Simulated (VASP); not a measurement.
# NaTi12 (a cell with a defect) in VASP: relaxation of the atoms with PBEsol

Aim: the relaxation of the atoms of NaTi12 (a cell with a defect) with PBEsol.

Everything below comes from runs of VASP 6.6.1. Logs are shortened: lines on timing, memory, paths and dates and some standing lists are left out, and cuts for length are marked.

## 1. The cell of the first run

The cell holds a defect, 13 atoms: a = 5.900 Å, b = 8.850 Å, c = 4.685 Å, α = 90.00°, β = 90.00°, γ = 120.00°.

## 2. Relaxation of the atoms, PBEsol

The input, INCAR:

```
PREC = Accurate
ENCUT = 520
EDIFF = 1E-6
ISMEAR = -1
SIGMA = 0.1
LREAL = False
LASPH = True
NELM = 100
ALGO = Normal
ISIF = 2
LWAVE = False
LCHARG = False
GGA = PS
IBRION = 2
NSW = 45
EDIFFG = -0.08
KPAR = 2
```

The input, KPOINTS:

```
regular mesh
0
Gamma
  2 2 2
```

The input, POSCAR:

```
NaTi12
1.0
    5.9000000000      0.0000000000      0.0000000000
   -4.4250000000      7.6643250000      0.0000000000
    0.0000000000      0.0000000000      4.6846000000
Ti Na
12 1
Direct
    0.0000000000      0.0000000000      0.0000000000
    0.1666667000      0.2222222000      0.5000000000
    0.0000000000      0.3333333000      0.0000000000
    0.1666667000      0.5555556000      0.5000000000
    0.0000000000      0.6666667000      0.0000000000
    0.1666667000      0.8888889000      0.5000000000
    0.5000000000      0.0000000000      0.0000000000
    0.6666667000      0.2222222000      0.5000000000
    0.5000000000      0.3333333000      0.0000000000
    0.6666667000      0.5555556000      0.5000000000
    0.5000000000      0.6666667000      0.0000000000
    0.6666667000      0.8888889000      0.5000000000
    0.3255275000      0.1142854000      0.2493807000
```

Potentials or basis: VASP PAW PBE potentials, release 64 (Ti_sv, Na_pv).

On the command line:

```bash
$ cat potpaw_PBE.64/Ti_sv/POTCAR potpaw_PBE.64/Na_pv/POTCAR > POTCAR
$ mpirun -np 2 vasp_std > vasp.out
```

OUTCAR:

```text
PREC = Accurate
   ENCUT = 520
   EDIFF = 1E-6
   ISMEAR = -1
   LREAL = False
   LASPH = True
   NELM = 100
   ISIF = 2
   GGA = PS
   IBRION = 2
   NSW = 45
   EDIFFG = -0.08

 ion  position               nearest neighbor table
   1  0.000  0.000  0.000-  13 2.03  12 2.90  12 2.90   2 2.90   2 2.90   6 2.90   6 2.90
   2  0.167  0.222  0.500-  13 2.02   9 2.90   9 2.90   1 2.90   1 2.90   3 2.90   3 2.90
   3  0.000  0.333  0.000-   8 2.90   8 2.90   2 2.90   2 2.90   4 2.90   4 2.90
   4  0.167  0.556  0.500-  11 2.90  11 2.90   5 2.90   5 2.90   3 2.90   3 2.90
   5  0.000  0.667  0.000-  10 2.90  10 2.90   6 2.90   6 2.90   4 2.90   4 2.90
   6  0.167  0.889  0.500-  13 2.09   7 2.90   7 2.90   5 2.90   5 2.90   1 2.90   1 2.90
   7  0.500  0.000  0.000-  13 2.12   6 2.90   6 2.90   8 2.90   8 2.90  12 2.90  12 2.90
   8  0.667  0.222  0.500-  13 2.10   3 2.90   3 2.90   7 2.90   7 2.90   9 2.90   9 2.90
   9  0.500  0.333  0.000-  13 2.05   2 2.90   2 2.90   8 2.90   8 2.90  10 2.90  10 2.90
  10  0.667  0.556  0.500-   5 2.90   5 2.90  11 2.90  11 2.90   9 2.90   9 2.90
  11  0.500  0.667  0.000-   4 2.90   4 2.90  12 2.90  12 2.90  10 2.90  10 2.90
  12  0.667  0.889  0.500-   1 2.90   1 2.90  11 2.90  11 2.90   7 2.90   7 2.90
  13  0.326  0.114  0.249-   2 2.02   1 2.03   9 2.05   6 2.09   8 2.10   7 2.12

  LATTYP: Found a simple monoclinic cell.
 ALAT       =     5.9000000000
 B/A-ratio  =     0.7940000000
 C/A-ratio  =     1.3228756849
 COS(beta)  =    -0.1889822323

  Lattice vectors:

 A1 = (   5.9000000000,   0.0000000000,   0.0000000000)
 A2 = (   0.0000000000,   0.0000000000,   4.6846000000)
 A3 = (  -1.4750000000,  -7.6643250000,   0.0000000000)

Analysis of symmetry for initial positions (statically):
=====================================================================
 Subroutine PRICEL returns:
 Original cell was already a primitive cell.

 Routine SETGRP: Setting up the symmetry group for a
 simple monoclinic supercell.

 Subroutine GETGRP returns: Found  1 space group operations
 (whereof  1 operations were pure point group operations)
 out of a pool of  4 trial point group operations.

The static configuration has the point symmetry C_1 .

Analysis of symmetry for dynamics (positions and initial velocities):
=====================================================================
 Subroutine PRICEL returns:
 Original cell was already a primitive cell.

 Routine SETGRP: Setting up the symmetry group for a
 simple monoclinic supercell.

 Subroutine GETGRP returns: Found  1 space group operations
 (whereof  1 operations were pure point group operations)
 out of a pool of  4 trial point group operations.

The dynamic configuration has the point symmetry C_1 .

 Subroutine INISYM returns: Found  1 space group operations
 (whereof  1 operations are pure point group operations),
 and found     1 'primitive' translations

----------------------------------------------------------------------------------------

                                     Primitive cell

  volume of cell :     211.8354

  direct lattice vectors                    reciprocal lattice vectors
     5.900000000  0.000000000  0.000000000     0.169491525  0.097855976  0.000000000
    -4.425000000  7.664325000  0.000000000     0.000000000  0.130474634  0.000000000
     0.000000000  0.000000000  4.684600000     0.000000000  0.000000000  0.213465397

  length of vectors
     5.900000000  8.850000153  4.684600000     0.195711955  0.130474634  0.213465397

  position of ions in fractional coordinates (direct lattice)
     0.000000000  0.000000000  0.000000000
     0.166666700  0.222222200  0.500000000
     0.000000000  0.333333300  0.000000000
     0.166666700  0.555555600  0.500000000
     0.000000000  0.666666700  0.000000000
     0.166666700  0.888888900  0.500000000
     0.500000000  0.000000000  0.000000000
     0.666666700  0.222222200  0.500000000
     0.500000000  0.333333300  0.000000000
     0.666666700  0.555555600  0.500000000
     0.500000000  0.666666700  0.000000000
     0.666666700  0.888888900  0.500000000
     0.325527500  0.114285400  0.249380700

  ion indices of the primitive-cell ions
   primitive index   ion index
                 1           1
                 2           2
                 3           3
                 4           4
[... 29 lines left out ...]
     0.000000000  0.000000000  0.000000000

 Subroutine IBZKPT returns following result:
 ===========================================

 Found      8 irreducible k-points:

 Following reciprocal coordinates:
            Coordinates               Weight
  0.000000  0.000000  0.000000      1.000000
  0.500000  0.000000  0.000000      1.000000
  0.000000  0.500000  0.000000      1.000000
  0.500000  0.500000  0.000000      1.000000
  0.000000  0.000000  0.500000      1.000000
  0.500000  0.000000  0.500000      1.000000
  0.000000  0.500000  0.500000      1.000000
  0.500000  0.500000  0.500000      1.000000
   k-points           NKPTS =      8   k-points in BZ     NKDIM =      8   number of bands    NBANDS=     90
   number of dos      NEDOS =    301   number of ions     NIONS =     13
   total plane-waves  NPLWV = 120960
   dimension x,y,z NGX =    48 NGY =   70 NGZ =   36
   dimension x,y,z NGXF=    96 NGYF=  140 NGZF=   72
   ions per type =              12   1
   NGX,Y,Z   is equivalent  to a cutoff of  13.53, 13.15, 12.78 a.u.
   NGXF,Y,Z  is equivalent  to a cutoff of  27.05, 26.30, 25.55 a.u.
 SYSTEM =  unknown system
   PREC   = accura    normal or accurate (medium, high low for compatibility)
   ISTART =      0    job   : 0-new  1-cont  2-samecut
   ICHARG =      2    charge: 1-file 2-atom 10-const
   ISPIN  =      1    spin polarized calculation?
   LNONCOLLINEAR =      F non collinear calculations
   LSORBIT =      F    spin-orbit coupling
   LASPH  =      T    aspherical Exc in radial PAW
   ENCUT  =  520.0 eV  38.22 Ry    6.18 a.u.  10.97 16.46  8.71*2*pi/ulx,y,z
   NELM   =    100;   NELMIN=  2; NELMDL= -5     # of ELM steps
   EDIFF  = 0.1E-05   stopping-criterion for ELM
   LREAL  =      F    real-space projection
   EDIFFG = -.8E-01   stopping-criterion for IOM
   NSW    =     45    number of steps for IOM
   IBRION =      2    ionic relax: 0-MD 1-quasi-New 2-CG
   NFREE  =      1    steps in history (QN), initial steepest desc. (CG)
   ISIF   =      2    stress and relaxation
   ISYM   =      2    0-nonsym 1-usesym 2-fastsym
   POTIM  = 0.5000    time-step for ionic-motion
   TEBEG  =    0.0;   TEEND  =   0.0 temperature during run
   PSTRESS=    0.0 pullay stress
   NELECT =     151.0000    total number of electrons
   NUPDOWN=      -1.0000    fix difference up-down
   EMIN   =  10.00;   EMAX   =-10.00  energy-range for DOS
   EFERMI =   0.00;   METHOD = LEGACY
   ISMEAR =    -1;   SIGMA  =   0.10  broadening in eV -4-tet -1-fermi 0-gaus
   EFERMI_NEDOS =   21; number of points for ismear=-14 and -15
   IALGO  =     38    algorithm
   IMIX   =      4    mixing-type and parameters
     AMIX     =   0.40;   BMIX     =  1.00
     AMIX_MAG =   1.60;   BMIX_MAG =  1.00
  volume/ion in A,a.u.               =      16.30       109.96
  Fermi-wavevector in a.u.,A,eV,Ry     =   1.462405  2.763545 29.097806  2.138628
  Thomas-Fermi vector in A             =   2.578622
   LORBIT       =      0    0 simple, 1 ext, 2 COOP (PROOUT), +10 PAW based schemes
   GGA     = PS    functional components
   LHFCALC =     F    Hartree Fock is set to
   AEXX    =    0.0000 exact exchange contribution
   IVDW    =     0    specifies the selected vdW correction
   LEPSILON=     F    determine dielectric tensor
   LRPA    =     F    only Hartree local field effects (RPA)
 conjugate gradient relaxation of ions
 non-spin polarized calculation
  energy-cutoff  :      520.00
  volume of cell :      211.84
 maximum number of plane-waves:      5724
 NGX is ok and might be reduce to    48

--------------------------------------- Ionic step        1  -------------------------------------------

 number of electron     151.0000007 magnetization

 Free energy of the ion-electron system (eV)
  ---------------------------------------------------
  ext. energy  EPLUGINS =         0.00000000
  ---------------------------------------------------
  free energy    TOTEN  =       -90.48041760 eV

  energy without entropy =      -89.96458199  energy(sigma->0) =      -90.22249980

------------------------ aborting loop because EDIFF is reached ----------------------------------------

  FORCE on cell =-STRESS in cart. coord.  units (eV):
  Direction    XX          YY          ZZ          XY          YZ          ZX
  --------------------------------------------------------------------------------------
  -------------------------------------------------------------------------------------
  Total       10.7779975     11.8715755     12.8689347     -0.1416089      0.0378474     -0.0704471
  in kB       81.5173821     89.7884559     97.3317970     -1.0710329      0.2862515     -0.5328132
  external PRESSURE =      89.5458783 kB  Pullay stress =       0.0000000 kB
[... 122 lines left out ...]
  FREE ENERGIE OF THE ION-ELECTRON SYSTEM (eV)
  ---------------------------------------------------
  free  energy   TOTEN  =       -95.8512338996 eV

  energy  without entropy=      -95.3106629491  energy(sigma->0) =      -95.58094842

[... ionic steps 4 to 14 ...]

--------------------------------------- Ionic step       15  -------------------------------------------

 number of electron     151.0000006 magnetization

------------------------ aborting loop because EDIFF is reached ----------------------------------------
[... 89 lines left out ...]
--------------------------------------- Ionic step       17  -------------------------------------------

 number of electron     151.0000005 magnetization

 Free energy of the ion-electron system (eV)
  ---------------------------------------------------
  ext. energy  EPLUGINS =         0.00000000
  ---------------------------------------------------
  free energy    TOTEN  =       -97.13507043 eV

  energy without entropy =      -96.60013542  energy(sigma->0) =      -96.86760293

 E-fermi :   8.2387     XC(G=0): -11.7178

 val. band max:        8.2163411535   @ k =   0.0000   0.5000   0.0000
 cond. band min:       8.2435125748   @ k =   0.0000   0.0000   0.5000
 fundamental gap:      0.0271714213
 Fermi energy:         8.2386675242

 k-point     1 :       0.0000    0.0000    0.0000
  band No.  band energies     occupation
      1     -48.1483      2.00000
      2     -48.1199      2.00000
      3     -48.0481      2.00000
      4     -47.9753      2.00000
      5     -47.9314      2.00000
      6     -47.9110      2.00000
[... 709 lines left out ...]
     86       9.3424      0.00003
     87       9.4466      0.00001
 [bands above 87 left out]

------------------------ aborting loop because EDIFF is reached ----------------------------------------

  FORCE on cell =-STRESS in cart. coord.  units (eV):
  Direction    XX          YY          ZZ          XY          YZ          ZX
  --------------------------------------------------------------------------------------
  -------------------------------------------------------------------------------------
  Total        5.0315578      6.1775236     12.6542615     -0.7529588      1.0764240     -1.0931371
  in kB       38.0552525     46.7225525     95.7081559     -5.6948641      8.1413326     -8.2677395
  external PRESSURE =      60.1619870 kB  Pullay stress =       0.0000000 kB
[... 28 lines left out ...]
  FREE ENERGIE OF THE ION-ELECTRON SYSTEM (eV)
  ---------------------------------------------------
  free  energy   TOTEN  =       -97.1350704332 eV

  energy  without entropy=      -96.6001354233  energy(sigma->0) =      -96.86760293

 reached required accuracy - stopping structural energy minimisation
```

Wall time 67 min (2 MPI ranks of AMD EPYC 7R43 (Zen 3), shared host); peak memory 0.35 GiB.

What came out:

```yaml
Free_energy: -97.1351 eV
Energy_gained_by_relaxing: 511.9 meV/atom
Ionic_steps: 17
Pressure_after_relaxing: 6.0 GPa
Largest_force_after_relaxing: 0.076 eV/Å
Band_gap_on_the_k_mesh: zero (an odd number of electrons rules out a gap without spin polarisation)
```

Forces on the atoms (eV/Å):
```
Ti  -0.031 -0.033  0.035
Ti   0.011 -0.044 -0.027
Ti  -0.038  0.041  0.011
Ti  -0.025 -0.038  0.012
Ti   0.007  0.022  0.063
Ti  -0.058 -0.006  0.030
Ti   0.007  0.043  0.009
Ti   0.033  0.033 -0.017
Ti   0.047  0.037 -0.046
Ti  -0.008 -0.036 -0.052
Ti   0.029  0.045 -0.011
Ti   0.039 -0.049 -0.022
Na  -0.013 -0.014  0.015
```

Stress tensor (GPa, compression positive):
```
 3.81 -0.57 -0.83
-0.57  4.67  0.81
-0.83  0.81  9.57
```

The path:
```
step  energy change (eV)  largest force (eV/Å)  pressure (GPa)
   1              0.0000                5.8918            8.95
   2             -5.0434                1.6785            6.19
   3             -5.3708                2.5969            7.87
   4             -5.4496                2.1895            7.15
   5             -5.9271                1.0828            6.65
   6             -6.1259                1.0170            6.56
   7             -6.3738                0.6516            6.41
   8             -6.4797                0.5199            6.37
   9             -6.5537                0.3129            6.23
  10             -6.5615                0.4099            6.21
  11             -6.6024                0.3017            6.12
  12             -6.6124                0.2700            6.07
  13             -6.6359                0.1624            6.07
  14             -6.6362                0.1604            6.07
  15             -6.6451                0.1065            6.05
  16             -6.6483                0.1221            6.03
  17             -6.6547                0.0756            6.02
```

Final structure:
```
CELL_PARAMETERS angstrom
5.90000 0.00000 0.00000
-4.42500 7.66432 0.00000
0.00000 0.00000 4.68460
ATOMIC_POSITIONS crystal
Ti 0.94667 0.97190 0.91627
Ti 0.14805 0.24892 0.58391
Ti 0.00468 0.32828 0.08463
Ti 0.14816 0.55156 0.55964
Ti 0.02195 0.66927 0.04701
Ti 0.12396 0.83979 0.55090
Ti 0.51857 0.97448 0.91887
Ti 0.71725 0.24844 0.58261
Ti 0.54549 0.38379 0.94851
Ti 0.64450 0.55498 0.45256
Ti 0.51413 0.66975 0.94009
Ti 0.66046 0.89427 0.41585
Na 0.33165 0.11220 0.24851
```

Caveat: the k points lie up to 0.67 Å⁻¹ apart, too coarse for converged energies and pressures of a metal; the PAW data sets were made with another functional, which shifts forces and pressure a little; the relaxation stopped at a loose force limit of 0.08 eV/Å, so its end isn't a converged minimum.

The gap in the log of VASP goes by the Fermi energy; the results here count the filled bands.